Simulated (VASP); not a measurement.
# NdPbI4 (F-43m) in VASP: notebook, part 2 of 2

VASP 6.6.1.

**3. Single point, PBE**

This run uses another cell than the first one, of 37.73 Å³/atom.

The input, INCAR:

```
SYSTEM = NdPbI4
  PREC = Accurate
  ENCUT = 500
  EDIFF = 1E-6
  ISMEAR = 0
  SIGMA = 0.1
  LREAL = .FALSE.
  LASPH = .TRUE.
  NELM = 200
  ALGO = Normal
  ISIF = 2
  LWAVE = .FALSE.
  LCHARG = .FALSE.
  GGA = PE
  NBANDS = 36
  GGA_COMPAT = .FALSE.
  LMAXMIX = 6
```

The input, KPOINTS:

```
Automatic mesh
0
G
  8 8 8
  0 0 0
```

The input, POSCAR:

```
NdPbI4
1.0
    0.0000000000      4.8373867955      4.8373867955
    4.8373867955      0.0000000000      4.8373867955
    4.8373867955      4.8373867955      0.0000000000
Nd Pb I
1 1 4
Direct
    0.7500000000      0.7500000000      0.7500000000
    0.0000000000      0.0000000000      0.0000000000
    0.8743529834      0.3752156722      0.3752156722
    0.3752156722      0.3752156722      0.3752156722
    0.3752156722      0.8743529834      0.3752156722
    0.3752156722      0.3752156722      0.8743529834
```

Potentials or basis: VASP PAW PBE potentials, release 64 (Nd_3, Pb_d, I), 4f in core.

The run is started by

```bash
$ cat potpaw_PBE.64/Nd_3/POTCAR potpaw_PBE.64/Pb_d/POTCAR potpaw_PBE.64/I/POTCAR > POTCAR
$ mpirun -np 1 vasp_std > vasp.out
```

OUTCAR:

```text
SYSTEM = NdPbI4
   PREC = Accurate
   ENCUT = 500
   EDIFF = 1E-6
   ISMEAR = 0
   LREAL = .FALSE.
   LASPH = .TRUE.
   NELM = 200
   ISIF = 2
   GGA = PE

 ion  position               nearest neighbor table
   1  0.750  0.750  0.750-
   2  0.000  0.000  0.000-
   3  0.874  0.375  0.375-   4 3.41   5 3.41   6 3.41   4 3.43   6 3.43   5 3.43
   4  0.375  0.375  0.375-   3 3.41   5 3.41   6 3.41   6 3.43   5 3.43   3 3.43
   5  0.375  0.874  0.375-   3 3.41   4 3.41   6 3.41   6 3.43   4 3.43   3 3.43
   6  0.375  0.375  0.874-   3 3.41   4 3.41   5 3.41   4 3.43   5 3.43   3 3.43

  LATTYP: Found a face centered cubic cell.
 ALAT       =     9.6747735910

  Lattice vectors:

 A1 = (   0.0000000000,   4.8373867955,   4.8373867955)
 A2 = (   4.8373867955,   0.0000000000,   4.8373867955)
 A3 = (   4.8373867955,   4.8373867955,   0.0000000000)

Analysis of symmetry for initial positions (statically):
=====================================================================
 Subroutine PRICEL returns:
 Original cell was already a primitive cell.

 Routine SETGRP: Setting up the symmetry group for a
 face centered cubic supercell.

 Subroutine GETGRP returns: Found 24 space group operations
 (whereof 24 operations were pure point group operations)
 out of a pool of 48 trial point group operations.

The static configuration has the point symmetry T_d .

Analysis of symmetry for dynamics (positions and initial velocities):
=====================================================================
 Subroutine PRICEL returns:
 Original cell was already a primitive cell.

 Routine SETGRP: Setting up the symmetry group for a
 face centered cubic supercell.

 Subroutine GETGRP returns: Found 24 space group operations
 (whereof 24 operations were pure point group operations)
[... 124 lines left out ...]
   EFERMI =   0.00;   METHOD = LEGACY
   ISMEAR =     0;   SIGMA  =   0.10  broadening in eV -4-tet -1-fermi 0-gaus
   EFERMI_NEDOS =   21; number of points for ismear=-14 and -15
   IALGO  =     38    algorithm
   IMIX   =      4    mixing-type and parameters
     AMIX     =   0.40;   BMIX     =  1.00
     AMIX_MAG =   1.60;   BMIX_MAG =  1.00
  volume/ion in A,a.u.               =      37.73       254.63
  Fermi-wavevector in a.u.,A,eV,Ry     =   1.008972  1.906681 13.851076  1.018025
  Thomas-Fermi vector in A             =   2.141872
   LORBIT       =      0    0 simple, 1 ext, 2 COOP (PROOUT), +10 PAW based schemes
   GGA     = PE    functional components
   LHFCALC =     F    Hartree Fock is set to
   AEXX    =    0.0000 exact exchange contribution
   IVDW    =     0    specifies the selected vdW correction
   LEPSILON=     F    determine dielectric tensor
   LRPA    =     F    only Hartree local field effects (RPA)
 non-spin polarized calculation
 Gauss-broadening in eV      SIGMA  =   0.10
  energy-cutoff  :      500.00
  volume of cell :      226.39
 maximum number of plane-waves:      5781
 NGX is ok and might be reduce to    50
   NGX = 25   NGY = 25   NGZ = 25

 number of electron      52.9999999 magnetization

 Free energy of the ion-electron system (eV)
  ---------------------------------------------------
  ext. energy  EPLUGINS =         0.00000000
  ---------------------------------------------------
  free energy    TOTEN  =       -13.01858636 eV

  energy without entropy =      -12.96492542  energy(sigma->0) =      -12.99175589

 E-fermi :   4.8094     XC(G=0):  -8.9142

 val. band max:        4.8055923514   @ k =   0.1250   0.1250   0.0000
 cond. band min:       4.8097674648   @ k =  -0.2500   0.2500   0.0000
 fundamental gap:      0.0041751135
 Fermi energy:         4.8093737219

 k-point     1 :       0.0000    0.0000    0.0000
  band No.  band energies     occupation
      1     -35.3627      2.00000
      2     -16.3096      2.00000
      3     -16.3096      2.00000
      4     -16.3096      2.00000
      5     -12.4315      2.00000
      6     -12.4315      2.00000
[... 925 lines left out ...]
     35       7.0973      0.00000
     36       9.6666      0.00000

 [... further k-points ...]
[... 5 lines left out ...]
  --------------------------------------------------------------------------------------
  -------------------------------------------------------------------------------------
  Total        0.0035104      0.0035104      0.0035104      0.0000000      0.0000000      0.0000000
  in kB        0.0248427      0.0248427      0.0248427      0.0000000      0.0000000      0.0000000
  external PRESSURE =       0.0248427 kB  Pullay stress =       0.0000000 kB

 VOLUME and BASIS-vectors are now :
 -----------------------------------------------------------------------------
  energy-cutoff  :      500.00
  volume of cell :      226.39
      direct lattice vectors                 reciprocal lattice vectors
     0.000000000  4.837386795  4.837386795    -0.103361592  0.103361592  0.103361592
     4.837386795  0.000000000  4.837386795     0.103361592 -0.103361592  0.103361592
     4.837386795  4.837386795  0.000000000     0.103361592  0.103361592 -0.103361592

 POSITION                                       TOTAL-FORCE (eV/Angst)
 -----------------------------------------------------------------------------------
      7.25608      7.25608      7.25608        -0.000000     -0.000000     -0.000000
      0.00000      0.00000      0.00000        -0.000000     -0.000000     -0.000000
      3.63013      6.04465      6.04465         0.008044     -0.008044     -0.008044
      3.63013      3.63013      3.63013         0.008044      0.008044      0.008044
      6.04465      3.63013      6.04465        -0.008044      0.008044     -0.008044
      6.04465      6.04465      3.63013        -0.008044     -0.008044      0.008044
 -----------------------------------------------------------------------------------
    total drift:                               -0.000000     -0.000000     -0.000000

  FREE ENERGIE OF THE ION-ELECTRON SYSTEM (eV)
  ---------------------------------------------------
  free  energy   TOTEN  =       -13.0185863551 eV

  energy  without entropy=      -12.9649254168  energy(sigma->0) =      -12.99175589
```

OSZICAR:

```text
N       E                     dE             d eps       ncg     rms          rms(c)
DAV:   1     0.432934029315E+03    0.43293E+03   -0.21192E+04  2088   0.125E+03
DAV:   2     0.329115291788E+02   -0.40002E+03   -0.38538E+03  2380   0.308E+02
DAV:   3    -0.117826493270E+02   -0.44694E+02   -0.43391E+02  3176   0.103E+02
DAV:   4    -0.141164168616E+02   -0.23338E+01   -0.23002E+01  2980   0.211E+01
DAV:   5    -0.142116407589E+02   -0.95224E-01   -0.94684E-01  2984   0.422E+00    0.112E+01
DAV:   6    -0.133486008727E+02    0.86304E+00   -0.12862E+01  2180   0.605E+00    0.760E+00
DAV:   7    -0.130561930175E+02    0.29241E+00   -0.32216E+00  2548   0.335E+00    0.453E+00
DAV:   8    -0.130394115654E+02    0.16781E-01   -0.64693E-01  2328   0.170E+00    0.101E+00
DAV:   9    -0.130190413235E+02    0.20370E-01   -0.93533E-02  2752   0.659E-01    0.485E-01
DAV:  10    -0.130186009325E+02    0.44039E-03   -0.39816E-03  2576   0.215E-01    0.359E-01
DAV:  11    -0.130194404158E+02   -0.83948E-03   -0.13898E-03  2284   0.110E-01    0.135E-01
DAV:  12    -0.130185836460E+02    0.85677E-03   -0.50406E-03  2204   0.104E-01    0.309E-02
DAV:  13    -0.130185862342E+02   -0.25882E-05   -0.10607E-04  2684   0.380E-02    0.211E-02
DAV:  14    -0.130185863551E+02   -0.12086E-06   -0.43337E-06  2424   0.974E-03
   1 F= -.13018586E+02 E0= -.12991756E+02  d E =-.536609E-01
```

stdout:

```text
POSCAR found type information on POSCAR NdPbI
 POSCAR found :  3 types and       6 ions
 scaLAPACK will be used
 LDA part: xc-table for (Slater+PW92), standard interpolation
 POSCAR, INCAR and KPOINTS ok, starting setup
 FFT: planning ... GRIDC
 FFT: planning ... GRID_SOFT
 FFT: planning ... GRID
 WAVECAR not read
 entering main loop
```

It took 2.5 min on 1 thread of Intel Xeon 6975P-C (Granite Rapids), shared host; peak memory 0.49 GiB.

What came out:

```yaml
Free_energy: -13.0186 eV
Pressure: 0.0 GPa
Largest_force: 0.014 eV/Å
Band_gap_on_the_k_mesh: zero (an odd number of electrons rules out a gap without spin polarisation)
```

Forces in eV/Å, atoms in the order of the input:
```
Nd   0.000  0.000  0.000
Pb   0.000  0.000  0.000
I    0.008 -0.008 -0.008
I    0.008  0.008  0.008
I   -0.008  0.008 -0.008
I   -0.008 -0.008  0.008
```

Levels at points of the mesh, in eV from the Fermi level:
```
           k point  band 25  band 26  band 27  band 28  band 29  band 30
(0.00, 0.00, 0.00)    -0.35    -0.35     0.53     0.53     0.53     0.75
(0.50, 0.00, 0.00)    -0.14     0.12     0.12     0.44     0.44     0.84
(0.50, 0.50, 0.00)    -0.05    -0.05     0.12     0.19     0.19     1.07
```

Caveat: spin-orbit coupling is left out, which moves the levels of the heavy elements; the 4f electrons are frozen in the core, so they carry no moment and show no levels; an odd number of electrons without spin polarisation forces a metal; a magnetic or distorted state may lie lower; the run has no spin polarisation.

**4. Relaxation of cell and atoms, PBE**

The input, INCAR:

```
SYSTEM = NdPbI4
ALGO = Normal
EDIFF = 1E-7
EDIFFG = -0.01
ENCUT = 500
GGA = PE
GGA_COMPAT = .FALSE.
IBRION = 2
ISIF = 3
ISMEAR = 0
LASPH = .TRUE.
LCHARG = .FALSE.
LMAXMIX = 6
LREAL = .FALSE.
LWAVE = .FALSE.
NELM = 200
NELMIN = 4
NSW = 100
PREC = Accurate
SIGMA = 0.1
```

The input, KPOINTS:

```
k-points
0
G
  8 8 8
  0 0 0
```

The input, POSCAR:

```
NdPbI4
1.0
    0.0000000000      4.7623876300      4.7623876300
    4.7623876300      0.0000000000      4.7623876300
    4.7623876300      4.7623876300      0.0000000000
Nd Pb I
1 1 4
Direct
    0.7500000000      0.7500000000      0.7500000000
    0.0000000000      0.0000000000      0.0000000000
    0.8715489800      0.3761503400      0.3761503400
    0.3761503400      0.3761503400      0.3761503400
    0.3761503400      0.8715489800      0.3761503400
    0.3761503400      0.3761503400      0.8715489800
```

The run is started by

```bash
$ cat potpaw_PBE.64/Nd_3/POTCAR potpaw_PBE.64/Pb_d/POTCAR potpaw_PBE.64/I/POTCAR > POTCAR
$ mpirun -np 1 vasp_std > vasp.out
```

Wall time 12 min (1 thread of Intel Xeon 6975P-C (Granite Rapids), shared host); peak memory 0.5 GiB.

The run converged. Its results:

- Free energy: -13.0178 eV
- Relaxed volume: 37.71 Å³/atom
- Relaxed cell: a = 6.840 Å, b = 6.840 Å, c = 6.840 Å, α = 60.00°, β = 60.00°, γ = 60.00°
- Space group after relaxing (to 0.1 Å): F-43m (No. 216)
- Energy gained by relaxing: 7.5 meV/atom
- Ionic steps: 6
- Pressure after relaxing: 0.0 GPa
- Band gap on the k mesh: zero (an odd number of electrons rules out a gap without spin polarisation)

Forces in eV/Å, atoms in the order of the input:
```
Nd   0.000  0.000  0.000
Pb   0.000  0.000  0.000
I   -0.002  0.002  0.002
I   -0.002 -0.002 -0.002
I    0.002 -0.002  0.002
I    0.002  0.002 -0.002
```

The path:
| step | energy change (eV) | largest force (eV/Å) | pressure (GPa) | volume (Å³) |
| --- | --- | --- | --- | --- |
| 1 | 0.0000 | 0.2141 | 1.25 | 216.03 |
| 2 | -0.0436 | 0.0517 | 0.16 | 224.95 |
| 3 | -0.0447 | 0.0249 | -0.02 | 226.68 |
| 4 | -0.0446 | 0.0282 | 0.00 | 226.46 |
| 5 | -0.0447 | 0.0128 | 0.01 | 226.34 |
| 6 | -0.0448 | 0.0029 | 0.02 | 226.26 |

Final structure:
```
Nd Pb I
1.0
     0.00000    4.83642    4.83642
     4.83642    0.00000    4.83642
     4.83642    4.83642    0.00000
Nd Pb I
1 1 4
Direct
  0.75000 0.75000 0.75000
  0.00000 0.00000 0.00000
  0.87411 0.37530 0.37530
  0.37530 0.37530 0.37530
  0.37530 0.87411 0.37530
  0.37530 0.37530 0.87411
```

Levels at points of the mesh, in eV from the Fermi level:
| k point | band 25 | band 26 | band 27 | band 28 | band 29 | band 30 |
| --- | --- | --- | --- | --- | --- | --- |
| (0.00, 0.00, 0.00) | -0.36 | -0.36 | 0.53 | 0.53 | 0.53 | 0.75 |
| (0.50, 0.00, 0.00) | -0.14 | 0.12 | 0.12 | 0.44 | 0.44 | 0.84 |
| (0.50, 0.50, 0.00) | -0.05 | -0.05 | 0.12 | 0.19 | 0.19 | 1.07 |

Caveat: spin-orbit coupling is left out, which moves the levels of the heavy elements; the 4f electrons are frozen in the core, so they carry no moment and show no levels; an odd number of electrons without spin polarisation forces a metal; a magnetic or distorted state may lie lower; the run has no spin polarisation.

**5. Overview**

```tsv
task	cell	k mesh	gap on the mesh (eV)	pressure (GPa)	largest force (eV/Å)
single point	a = 6.735 Å, angles 60.0°, 6 atoms, atomic positions A	4 × 4 × 4	none	1.1	0.23
single point	a = 6.841 Å, angles 60.0°, 6 atoms, atomic positions B	8 × 8 × 8	none	0.0	0.01
relaxation of cell and atoms	relaxed from a = 6.735 Å, angles 60.0°, 6 atoms, atomic positions A	8 × 8 × 8	none	0.0	-
```

Alike in all rows: level PBE; potentials or basis VASP PAW PBE potentials, release 64 (Nd_3, Pb_d, I), 4f in core; no spin polarisation; cutoff (eV) 500; smearing gaussian 0.1 eV.

Caveats: spin-orbit coupling is left out, which moves the levels of the heavy elements; the 4f electrons are frozen in the core, so they carry no moment and show no levels; an odd number of electrons without spin polarisation forces a metal; a magnetic or distorted state may lie lower; the run has no spin polarisation.

Absolute energies hang on the potentials; compare differences alone.

The gap in the log of VASP goes by the Fermi energy; the results here count the filled bands.